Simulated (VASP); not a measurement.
# W in VASP: single point with PBE

Aim: the single point of W with PBE.

Everything below comes from runs of VASP 6.6.1. Logs are shortened: lines on timing, memory, paths and dates and some standing lists are left out, and cuts for length are marked.

## 1. The cell of the first run

The cell holds a slab with vacuum, 6 atoms: a = 2.737 Å, b = 2.737 Å, c = 32.747 Å, α = 90.00°, β = 90.00°, γ = 109.47°.

## 2. Single point, PBE

File INCAR:

```
PREC     = Accurate       # precision mode
ENCUT    = 400            # plane-wave cutoff, eV
EDIFF    = 1E-6           # SCF threshold, eV
ISMEAR   = 1              # smearing method
SIGMA    = 0.1            # smearing width, eV
LREAL    = False          # projectors in reciprocal space
LASPH    = True           # aspherical terms in the spheres
NELM     = 120            # most SCF steps
ALGO     = Normal         # electronic algorithm
ISIF     = 2              # what is computed and relaxed
LWAVE    = False          # write WAVECAR
LCHARG   = True           # write CHGCAR
LDIPOL   = True         
IDIPOL   = 3            
DIPOL    = 0.5 0.5 0.626
GGA      = PE             # functional
LELF     = True           # ELF
LVHAR    = True         
LVACPOTAV= True         
NBANDS   = 51             # bands
GGA_COMPAT= False        
NELMDL   = -8
```

File KPOINTS:

```
Automatic mesh
0
Gamma
  14 14 1
```

File POSCAR:

```
W
1.0
    2.7370646297      0.0000000045      0.0000000000
   -0.9123549060      2.5805292699      0.0000000000
    0.0000000000      0.0000000000     32.7467969692
W
6
Direct
    0.9966368387      0.0033631613      0.4537362772
    0.4960333973      0.5039666027      0.5228006791
    0.9955646077      0.0044353923      0.5920139110
    0.4952025939      0.5047974061      0.6610940515
    0.9949396961      0.0050603039      0.7305075050
    0.4948246193      0.5051753807      0.7972803998
```

Potentials or basis: VASP PAW PBE potentials, release 64 (W_sv).

On the command line:

```sh
$ cat potpaw_PBE.64/W_sv/POTCAR > POTCAR
$ mpirun -np 1 vasp_std > vasp.out
```

OUTCAR:

```text
PREC = Accurate
   ENCUT = 400
   EDIFF = 1E-6
   ISMEAR = 1
   LREAL = False
   LASPH = True
   NELM = 120
   ISIF = 2
   GGA = PE
   NELMDL = -8

 ion  position               nearest neighbor table
   1  0.997  0.003  0.454-   2 2.76   2 2.76   2 3.18   2 3.18
   2  0.496  0.504  0.523-   1 2.76   1 2.76   3 2.76   3 2.76   1 3.18   1 3.18   3 3.18   3 3.18

   3  0.996  0.004  0.592-   4 2.76   4 2.76   2 2.76   2 2.76   4 3.18   4 3.18   2 3.18   2 3.18

   4  0.495  0.505  0.661-   3 2.76   3 2.76   5 2.77   5 2.77   3 3.18   3 3.18   5 3.19   5 3.19

   5  0.995  0.005  0.731-   6 2.70   6 2.70   4 2.77   4 2.77   6 3.13   6 3.13   4 3.19   4 3.19

   6  0.495  0.505  0.797-   5 2.70   5 2.70   5 3.13   5 3.13

  LATTYP: Found a base centered orthorhombic cell.
 ALAT       =     3.1604899797
 B/A-ratio  =     1.4142135770
 C/A-ratio  =    10.3613038420

  Lattice vectors:

 A1 = (   2.7370646297,   0.0000000045,   0.0000000000)
 A2 = (  -0.9123549060,   2.5805292699,   0.0000000000)
 A3 = (   0.0000000000,   0.0000000000,  32.7467969692)

Analysis of symmetry for initial positions (statically):
=====================================================================
 Subroutine PRICEL returns:
 Original cell was already a primitive cell.

 Routine SETGRP: Setting up the symmetry group for a
 base centered orthorhombic supercell.

 Subroutine GETGRP returns: Found  2 space group operations
 (whereof  2 operations were pure point group operations)
 out of a pool of  8 trial point group operations.

The static configuration has the point symmetry C_1h.

Analysis of symmetry for dynamics (positions and initial velocities):
=====================================================================
 Subroutine PRICEL returns:
 Original cell was already a primitive cell.

 Routine SETGRP: Setting up the symmetry group for a
 base centered orthorhombic supercell.

 Subroutine GETGRP returns: Found  2 space group operations
 (whereof  2 operations were pure point group operations)
 out of a pool of  8 trial point group operations.

The dynamic configuration has the point symmetry C_1h.

 Subroutine INISYM returns: Found  2 space group operations
 (whereof  2 operations are pure point group operations),
 and found     1 'primitive' translations

----------------------------------------------------------------------------------------

                                     Primitive cell

  volume of cell :     231.2931

[... 100 lines left out ...]
   IBRION =     -1    ionic relax: 0-MD 1-quasi-New 2-CG
   NFREE  =      0    steps in history (QN), initial steepest desc. (CG)
   ISIF   =      2    stress and relaxation
   ISYM   =      2    0-nonsym 1-usesym 2-fastsym
   POTIM  = 0.5000    time-step for ionic-motion
   TEBEG  =    0.0;   TEEND  =   0.0 temperature during run
   PSTRESS=    0.0 pullay stress
   NELECT =      84.0000    total number of electrons
   NUPDOWN=      -1.0000    fix difference up-down
   EMIN   =  10.00;   EMAX   =-10.00  energy-range for DOS
   EFERMI =   0.00;   METHOD = LEGACY
   ISMEAR =     1;   SIGMA  =   0.10  broadening in eV -4-tet -1-fermi 0-gaus
   EFERMI_NEDOS =   21; number of points for ismear=-14 and -15
   IALGO  =     38    algorithm
   IMIX   =      4    mixing-type and parameters
     AMIX     =   0.40;   BMIX     =  1.00
     AMIX_MAG =   1.60;   BMIX_MAG =  1.00
  volume/ion in A,a.u.               =      38.55       260.14
  Fermi-wavevector in a.u.,A,eV,Ry     =   1.168011  2.207221 18.561753  1.364250
  Thomas-Fermi vector in A             =   2.304504
   LORBIT       =      0    0 simple, 1 ext, 2 COOP (PROOUT), +10 PAW based schemes
   GGA     = PE    functional components
   LHFCALC =     F    Hartree Fock is set to
   AEXX    =    0.0000 exact exchange contribution
   IVDW    =     0    specifies the selected vdW correction
   LEPSILON=     F    determine dielectric tensor
   LRPA    =     F    only Hartree local field effects (RPA)
 non-spin polarized calculation
 Methfessel and Paxton  Order N= 1 SIGMA  =   0.10
  energy-cutoff  :      400.00
  volume of cell :      231.29
 maximum number of plane-waves:      4277
 NGX is ok and might be reduce to    18

 dipolmoment           0.000000      0.000000      0.004011 electrons x Angstroem

 number of electron      84.0000003 magnetization

 dipolmoment           0.000000      0.000000     -0.004315 electrons x Angstroem

 Free energy of the ion-electron system (eV)
  ---------------------------------------------------
  ext. energy  EPLUGINS =         0.00000000
  ---------------------------------------------------
  free energy    TOTEN  =       -74.82086405 eV

  energy without entropy =      -74.82044665  energy(sigma->0) =      -74.82072492

 E-fermi :   1.9312     XC(G=0):  -6.3016

 val. band max:        1.9174656766   @ k =  -0.2143   0.2143   0.0000
 cond. band min:       1.9440246034   @ k =   0.3571   0.3571   0.0000
 fundamental gap:      0.0265589268
 Fermi energy:         1.9311657996

 k-point     1 :       0.0000    0.0000    0.0000
  band No.  band energies     occupation
      1     -72.3445      2.00000
      2     -72.3211      2.00000
      3     -72.2826      2.00000
      4     -72.2433      2.00000
      5     -72.1364      2.00000
      6     -72.1005      2.00000
[... 1285 lines left out ...]
     50       4.6647      0.00000
     51       4.9216      0.00000

 [... further k-points ...]
[... 5 lines left out ...]
  --------------------------------------------------------------------------------------
  -------------------------------------------------------------------------------------
  Total       -1.3197343     -1.9861310     -1.4149639     -0.9424272     -0.0301011      0.0425694
  in kB       -9.1418568    -13.7580159     -9.8015166     -6.5282345     -0.2085116      0.2948800
  external PRESSURE =     -10.9004631 kB  Pullay stress =       0.0000000 kB

 VOLUME and BASIS-vectors are now :
 -----------------------------------------------------------------------------
  energy-cutoff  :      400.00
  volume of cell :      231.29
      direct lattice vectors                 reciprocal lattice vectors
     2.737064630  0.000000004  0.000000000     0.365354909  0.129172472  0.000000000
    -0.912354906  2.580529270  0.000000000    -0.000000001  0.387517402  0.000000000
     0.000000000  0.000000000 32.746796969     0.000000000  0.000000000  0.030537338

 POSITION                                       TOTAL-FORCE (eV/Angst)
 -----------------------------------------------------------------------------------
      2.72479      0.00868     14.85841        -0.006284      0.004443      0.638528
      0.89788      1.30050     17.12005         0.000982     -0.000694     -0.658634
      2.72088      0.01145     19.38656         0.001339     -0.000947      0.009762
      0.89485      1.30264     21.64871         0.000974     -0.000688     -0.007935
      2.71860      0.01306     23.92178         0.001534     -0.001085      0.017093
      0.89347      1.30362     26.10838         0.001455     -0.001029      0.001187
 -----------------------------------------------------------------------------------
    total drift:                                0.000656     -0.000464     -0.000468

  FREE ENERGIE OF THE ION-ELECTRON SYSTEM (eV)
  ---------------------------------------------------
  free  energy   TOTEN  =       -74.8208640479 eV

  energy  without entropy=      -74.8204466513  energy(sigma->0) =      -74.82072492

 vacuum level on the upper side and lower side of the slab         6.727         6.838
```

stdout:

```text
POSCAR found type information on POSCAR W
 POSCAR found :  1 types and       6 ions
 scaLAPACK will be used
 LDA part: xc-table for (Slater+PW92), standard interpolation
 POSCAR, INCAR and KPOINTS ok, starting setup
 FFT: planning ... GRIDC
 FFT: planning ... GRID_SOFT
 FFT: planning ... GRID
 WAVECAR not read
 entering main loop
 -----------------------------------------------------------------------------
|                                                                             |
|           W    W    AA    RRRRR   N    N  II  N    N   GGGG   !!!           |
|           W    W   A  A   R    R  NN   N  II  NN   N  G    G  !!!           |
|           W    W  A    A  R    R  N N  N  II  N N  N  G       !!!           |
|           W WW W  AAAAAA  RRRRR   N  N N  II  N  N N  G  GGG   !            |
|           WW  WW  A    A  R   R   N   NN  II  N   NN  G    G                |
|           W    W  A    A  R    R  N    N  II  N    N   GGGG   !!!           |
|                                                                             |
|     Did not find any points to average over, which means that no vacuum     |
|     field-free region was found. Please increase the size of  your cell     |
|     in the dimension of the dipole correction to obtain accurate            |
|     workfunction values.                                                    |
|                                                                             |
 -----------------------------------------------------------------------------
```

Run time: 22 min. Hardware: 1 thread of Oxide Virtual Turin-like, shared host; peak memory 0.41 GiB.

What came out:

- Free energy: -74.8209 eV
- Largest force: 0.659 eV/Å
- Band gap on the k mesh: zero (bands 42 and 43 overlap by 1.87 eV)

Forces on the atoms (eV/Å):
```
W   -0.006  0.004  0.639
W    0.001 -0.001 -0.659
W    0.001 -0.001  0.010
W    0.001 -0.001 -0.008
W    0.002 -0.001  0.017
W    0.001 -0.001  0.001
```

Levels at points of the mesh, in eV from the Fermi level:
```tsv
k point	band 39	band 40	band 41	band 42	band 43	band 44	band 45	band 46
(0.00, 0.00, 0.00)	-1.39	-1.29	-1.15	-0.91	-0.19	-0.05	0.49	1.03
(0.50, 0.00, 0.00)	-0.62	-0.61	0.85	0.88	1.81	1.82	1.96	1.97
(0.50, 0.50, 0.00)	0.23	0.52	0.56	0.99	1.07	1.61	1.72	2.41
```

Caveat: spin-orbit coupling is left out, which moves the levels of the heavy elements.

The gap in the log of VASP goes by the Fermi energy; the results here count the filled bands.